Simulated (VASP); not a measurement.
# WS2 (P6_3/mmc) in VASP: relaxation of cell and atoms with revPBE+D3(BJ)

Aim: the relaxation of cell and atoms of WS2 with revPBE+D3(BJ).

Everything below comes from runs of VASP 6.6.1. Logs are shortened: lines on timing, memory, paths and dates and some standing lists are left out, and cuts for length are marked.

**1. The cell of the first run**

The structure is hexagonal, space group P6_3/mmc (No. 194). The conventional cell has a = 3.180 Å, b = 3.180 Å, c = 12.500 Å, α = 90.00°, β = 90.00°, γ = 120.00°. Within 3.2 Å of W (site symmetry -6m2) lie 6 S at 2.41 Å and 6 W at 3.18 Å. Within 3.2 Å of S (site symmetry 3m) lie 3 W at 2.41 Å and 7 S at 3.12 to 3.18 Å.

**2. Relaxation of cell and atoms, revPBE+D3(BJ)**

INCAR reads:

```
PREC = Accurate ; ENCUT = 500
EDIFF = 1E-7 ; ISMEAR = -1
SIGMA = 0.1 ; LREAL = False
LASPH = True ; NELM = 120
ALGO = Normal ; ISIF = 3
LWAVE = False ; LCHARG = False
GGA = RE ; IVDW = 12
IBRION = 2 ; NSW = 100
EDIFFG = -0.01 ; GGA_COMPAT = False
NELMIN = 4
```

KPOINTS reads:

```
Automatic mesh
0
Gamma
  8 8 2
```

POSCAR reads:

```
WS2
1.0
    3.1800000000      0.0000000000      0.0000000000
   -1.5900000000      2.7539607840      0.0000000000
    0.0000000000      0.0000000000     12.5000000000
W S
2 4
Direct
    0.3333333333      0.6666666667      0.2500000000
    0.6666666667      0.3333333333      0.7500000000
    0.3333333333      0.6666666667      0.6250000000
    0.3333333333      0.6666666667      0.8750000000
    0.6666666667      0.3333333333      0.1250000000
    0.6666666667      0.3333333333      0.3750000000
```

Potentials or basis: VASP PAW PBE potentials, release 64 (W_sv, S).

The run is started by

```console
> cat potpaw_PBE.64/W_sv/POTCAR potpaw_PBE.64/S/POTCAR > POTCAR
> mpirun -np 1 vasp_std > vasp.out
```

OUTCAR:

```text
PREC = Accurate
   ENCUT = 500
   EDIFF = 1E-7
   ISMEAR = -1
   LREAL = False
   LASPH = True
   NELM = 120
   ISIF = 3
   GGA = RE
   IVDW = 12
   IBRION = 2
   NSW = 100
   EDIFFG = -0.01
   NELMIN = 4
 IVDW          = 12

 ion  position               nearest neighbor table
   1  0.333  0.667  0.250-   5 2.41   6 2.41   5 2.41   6 2.41   5 2.41   6 2.41
   2  0.667  0.333  0.750-   3 2.41   4 2.41   3 2.41   4 2.41   3 2.41   4 2.41
   3  0.333  0.667  0.625-   2 2.41   2 2.41   2 2.41
   4  0.333  0.667  0.875-   2 2.41   2 2.41   2 2.41
   5  0.667  0.333  0.125-   1 2.41   1 2.41   1 2.41
   6  0.667  0.333  0.375-   1 2.41   1 2.41   1 2.41

  LATTYP: Found a hexagonal cell.
 ALAT       =     3.1800000000
 C/A-ratio  =     3.9308176101

  Lattice vectors:

 A1 = (   3.1800000000,   0.0000000000,   0.0000000000)
 A2 = (  -1.5900000000,   2.7539607840,   0.0000000000)
 A3 = (   0.0000000000,   0.0000000000,  12.5000000000)

Analysis of symmetry for initial positions (statically):
=====================================================================
 Subroutine PRICEL returns:
 Original cell was already a primitive cell.

 Routine SETGRP: Setting up the symmetry group for a
 hexagonal supercell.

 Subroutine GETGRP returns: Found 24 space group operations
 (whereof 12 operations were pure point group operations)
 out of a pool of 24 trial point group operations.

The static configuration has the point symmetry D_3d.
 The point group associated with its full space group is D_6h.

Analysis of symmetry for dynamics (positions and initial velocities):
=====================================================================
 Subroutine PRICEL returns:
 Original cell was already a primitive cell.

 Routine SETGRP: Setting up the symmetry group for a
 hexagonal supercell.

 Subroutine GETGRP returns: Found 24 space group operations
 (whereof 12 operations were pure point group operations)
 out of a pool of 24 trial point group operations.

The dynamic configuration has the point symmetry D_3d.
 The point group associated with its full space group is D_6h.

 Subroutine INISYM returns: Found 24 space group operations
 (whereof 12 operations are pure point group operations),
 and found     1 'primitive' translations

----------------------------------------------------------------------------------------

                                     Primitive cell

  volume of cell :     109.4699

  direct lattice vectors                    reciprocal lattice vectors
     3.180000000  0.000000000  0.000000000     0.314465409  0.181556688  0.000000000
    -1.590000000  2.753960784  0.000000000     0.000000000  0.363113377  0.000000000
     0.000000000  0.000000000 12.500000000     0.000000000  0.000000000  0.080000000

  length of vectors
     3.180000000  3.180000000 12.500000000     0.363113377  0.363113377  0.080000000

  position of ions in fractional coordinates (direct lattice)
     0.333333333  0.666666667  0.250000000
     0.666666667  0.333333333  0.750000000
     0.333333333  0.666666667  0.625000000
     0.333333333  0.666666667  0.875000000
     0.666666667  0.333333333  0.125000000
     0.666666667  0.333333333  0.375000000

  ion indices of the primitive-cell ions
   primitive index   ion index
                 1           1
                 2           2
                 3           3
                 4           4
                 5           5
                 6           6

----------------------------------------------------------------------------------------

 KPOINTS: Automatic mesh

Automatic generation of k-mesh.
 Grid dimensions read from file:
 generate k-points for:    8    8    2

 Generating k-lattice:

  Cartesian coordinates                     Fractional coordinates (reciprocal lattice)
     0.039308176  0.022694586  0.000000000     0.125000000  0.000000000  0.000000000
     0.000000000  0.045389172  0.000000000     0.000000000  0.125000000  0.000000000
     0.000000000  0.000000000  0.040000000     0.000000000  0.000000000  0.500000000

  Length of vectors
     0.045389172  0.045389172  0.040000000

  Shift w.r.t. Gamma in fractional coordinates (k-lattice)
     0.000000000  0.000000000  0.000000000

 Subroutine IBZKPT returns following result:
 ===========================================

 Found     20 irreducible k-points:

 Following reciprocal coordinates:
            Coordinates               Weight
  0.000000  0.000000  0.000000      1.000000
  0.125000  0.000000  0.000000      6.000000
  0.250000  0.000000  0.000000      6.000000
  0.375000  0.000000  0.000000      6.000000
  0.500000  0.000000  0.000000      3.000000
  0.125000  0.125000  0.000000      6.000000
[... 12 lines left out ...]
  0.250000  0.250000  0.500000      6.000000
  0.375000  0.250000  0.500000      6.000000
   k-points           NKPTS =     20   k-points in BZ     NKDIM =     20   number of bands    NBANDS=     31
   number of dos      NEDOS =    301   number of ions     NIONS =      6
   total plane-waves  NPLWV =  55296
   dimension x,y,z NGX =    24 NGY =   24 NGZ =   96
   dimension x,y,z NGXF=    48 NGYF=   48 NGZF=  192
   ions per type =               2   4
   NGX,Y,Z   is equivalent  to a cutoff of  12.55, 12.55, 12.77 a.u.
   NGXF,Y,Z  is equivalent  to a cutoff of  25.09, 25.09, 25.54 a.u.
 SYSTEM =  unknown system
   PREC   = accura    normal or accurate (medium, high low for compatibility)
   ISTART =      0    job   : 0-new  1-cont  2-samecut
   ICHARG =      2    charge: 1-file 2-atom 10-const
   ISPIN  =      1    spin polarized calculation?
   LNONCOLLINEAR =      F non collinear calculations
   LSORBIT =      F    spin-orbit coupling
   LASPH  =      T    aspherical Exc in radial PAW
   ENCUT  =  500.0 eV  36.75 Ry    6.06 a.u.   5.80  5.80 22.79*2*pi/ulx,y,z
   NELM   =    120;   NELMIN=  4; NELMDL= -5     # of ELM steps
   EDIFF  = 0.1E-06   stopping-criterion for ELM
   LREAL  =      F    real-space projection
   EDIFFG = -.1E-01   stopping-criterion for IOM
   NSW    =    100    number of steps for IOM
   IBRION =      2    ionic relax: 0-MD 1-quasi-New 2-CG
   NFREE  =      1    steps in history (QN), initial steepest desc. (CG)
   ISIF   =      3    stress and relaxation
   ISYM   =      2    0-nonsym 1-usesym 2-fastsym
   POTIM  = 0.5000    time-step for ionic-motion
   TEBEG  =    0.0;   TEEND  =   0.0 temperature during run
   PSTRESS=    0.0 pullay stress
   NELECT =      52.0000    total number of electrons
   NUPDOWN=      -1.0000    fix difference up-down
   EMIN   =  10.00;   EMAX   =-10.00  energy-range for DOS
   EFERMI =   0.00;   METHOD = LEGACY
   ISMEAR =    -1;   SIGMA  =   0.10  broadening in eV -4-tet -1-fermi 0-gaus
   EFERMI_NEDOS =   21; number of points for ismear=-14 and -15
   IALGO  =     38    algorithm
   IMIX   =      4    mixing-type and parameters
     AMIX     =   0.40;   BMIX     =  1.00
     AMIX_MAG =   1.60;   BMIX_MAG =  1.00
  volume/ion in A,a.u.               =      18.24       123.12
  Fermi-wavevector in a.u.,A,eV,Ry     =   1.277353  2.413847 22.199688  1.631631
  Thomas-Fermi vector in A             =   2.409958
   LORBIT       =      0    0 simple, 1 ext, 2 COOP (PROOUT), +10 PAW based schemes
   GGA     = RE    functional components
   LHFCALC =     F    Hartree Fock is set to
   AEXX    =    0.0000 exact exchange contribution
   IVDW    =    12    specifies the selected vdW correction
   LEPSILON=     F    determine dielectric tensor
   LRPA    =     F    only Hartree local field effects (RPA)
 conjugate gradient relaxation of ions
 non-spin polarized calculation
  energy-cutoff  :      500.00
  volume of cell :      109.47
 maximum number of plane-waves:      2798
 NGX is ok and might be reduce to    24
   NGX = 11   NGY = 11   NGZ = 45

--------------------------------------- Ionic step        1  -------------------------------------------

 number of electron      52.0000006 magnetization

 Free energy of the ion-electron system (eV)
  ---------------------------------------------------
  ext. energy  EPLUGINS =         0.00000000
  ---------------------------------------------------
  free energy    TOTEN  =       -45.10376978 eV

  energy without entropy =      -45.10352710  energy(sigma->0) =      -45.10364844

------------------------ aborting loop because EDIFF is reached ----------------------------------------

 Edisp (eV)   -4.79270

 E8    (eV) :    -3.2915

  FORCE on cell =-STRESS in cart. coord.  units (eV):
  Direction    XX          YY          ZZ          XY          YZ          ZX
  --------------------------------------------------------------------------------------
  -------------------------------------------------------------------------------------
  Total      -2.68039    -2.68039    -1.52435     0.00000     0.00000     0.00000
  in kB     -39.22960   -39.22960   -22.31002     0.00000     0.00000     0.00000
  external pressure =      -33.59 kB  Pullay stress =        0.00 kB
[... 109 lines left out ...]
  FREE ENERGIE OF THE ION-ELECTRON SYSTEM (eV)
  ---------------------------------------------------
  free  energy   TOTEN  =       -49.9335415013 eV

  energy  without entropy=      -49.9333188126  energy(sigma->0) =      -49.93343016

[... ionic steps 4 to 10 ...]

--------------------------------------- Ionic step       11  -------------------------------------------

 number of electron      51.9999997 magnetization

------------------------ aborting loop because EDIFF is reached ----------------------------------------

 Edisp (eV)   -5.30176

 E8    (eV) :    -3.6454
[... 77 lines left out ...]
  energy  without entropy=      -50.0448811419  energy(sigma->0) =      -50.04528041

--------------------------------------- Ionic step       13  -------------------------------------------

 number of electron      51.9999997 magnetization

 Free energy of the ion-electron system (eV)
  ---------------------------------------------------
  ext. energy  EPLUGINS =         0.00000000
  ---------------------------------------------------
  free energy    TOTEN  =       -44.74588347 eV

  energy without entropy =      -44.74509207  energy(sigma->0) =      -44.74548777

 E-fermi :   8.8105     XC(G=0): -11.2888

 val. band max:        8.4854376951   @ k =   0.0000   0.0000   0.0000
 cond. band min:       9.3960233876   @ k =   0.2500   0.1250   0.0000
 fundamental gap:      0.9105856924
 Fermi energy:         8.8104797789

 k-point     1 :       0.0000    0.0000    0.0000
  band No.  band energies     occupation
      1     -66.2561      2.00000
      2     -66.2561      2.00000
      3     -30.5254      2.00000
      4     -30.5253      2.00000
      5     -30.3290      2.00000
      6     -30.3290      2.00000
[... 706 lines left out ...]
  FREE ENERGIE OF THE ION-ELECTRON SYSTEM (eV)
  ---------------------------------------------------
  free  energy   TOTEN  =       -50.0457420235 eV

  energy  without entropy=      -50.0449506223  energy(sigma->0) =      -50.04534632

 reached required accuracy - stopping structural energy minimisation
```

Run time: 7.7 min. Hardware: 1 thread of Intel Xeon (Emerald Rapids), shared host; peak memory 0.27 GiB.

What came out:

```
Free energy                           : -50.0457 eV
Relaxed volume                        : 16.67 Å³/atom
Relaxed cell                          : a = 3.134 Å, b = 3.134 Å, c = 11.757 Å, α = 90.00°, β = 90.00°, γ = 120.00°
Space group after relaxing (to 0.1 Å) : P6_3/mmc (No. 194)
Energy gained by relaxing             : 24.9 meV/atom
Ionic steps                           : 13
Pressure after relaxing               : 0.0 GPa
Band gap on the k mesh                : 0.91 eV (least direct gap 2.13 eV)
Dispersion energy per atom            : -0.883 eV
```

Forces on the atoms (eV/Å):
```
W    0.000  0.000  0.000
W    0.000  0.000  0.000
S    0.000  0.000  0.003
S    0.000  0.000 -0.003
S    0.000  0.000  0.003
S    0.000  0.000 -0.003
```

The path:
| step | energy change (eV) | largest force (eV/Å) | pressure (GPa) | volume (Å³) |
| --- | --- | --- | --- | --- |
| 1 | 0.0000 | 0.2007 | -3.36 | 109.47 |
| 2 | -0.0022 | 0.9202 | 4.94 | 103.52 |
| 3 | -0.0371 | 0.5556 | 0.64 | 106.39 |
| 4 | -0.0683 | 0.1134 | -0.29 | 104.98 |
| 5 | -0.0684 | 0.0827 | -0.35 | 104.88 |
| 6 | -0.1034 | 0.0728 | -0.24 | 103.44 |
| 7 | -0.1479 | 0.0374 | 0.41 | 100.15 |
| 8 | -0.1485 | 0.0228 | 0.59 | 99.53 |
| 9 | -0.1486 | 0.0274 | 0.54 | 99.71 |
| 10 | -0.1444 | 0.1796 | -1.61 | 100.77 |
| 11 | -0.1492 | 0.0256 | -0.01 | 99.98 |
| 12 | -0.1492 | 0.0146 | 0.04 | 100.04 |
| 13 | -0.1493 | 0.0027 | 0.02 | 100.01 |

Final structure:
```yaml
crystal:
  lattice:
    - [3.13405, 0.00000, 0.00000]
    - [-1.56703, 2.71417, 0.00000]
    - [0.00000, 0.00000, 11.75737]
  atoms:
    - { symbol: W, position: [0.33333, 0.66667, 0.25000] }
    - { symbol: W, position: [0.66667, 0.33333, 0.75000] }
    - { symbol: S, position: [0.33333, 0.66667, 0.61578] }
    - { symbol: S, position: [0.33333, 0.66667, 0.88422] }
    - { symbol: S, position: [0.66667, 0.33333, 0.11578] }
    - { symbol: S, position: [0.66667, 0.33333, 0.38422] }
```

Levels at points of the mesh, in eV from the valence-band top:
```
           k point  band 23  band 24  band 25  band 26  band 27  band 28  band 29  band 30
(0.00, 0.00, 0.00)    -2.26    -1.47    -1.24     0.00     2.13     2.13     2.19     2.19
(0.50, 0.00, 0.00)    -2.19    -1.97    -1.80    -1.66     2.27     2.35     2.46     2.91
(0.00, 0.00, 0.50)    -2.32    -2.32    -0.29    -0.29     2.15     2.15     2.15     2.15
(0.50, 0.00, 0.50)    -2.00    -2.00    -1.78    -1.78     2.30     2.30     2.73     2.73
```

Caveat: the PAW data sets were made with another functional, which shifts forces and pressure a little; spin-orbit coupling is left out, which moves the levels of the heavy elements. A k mesh can miss the band edges.
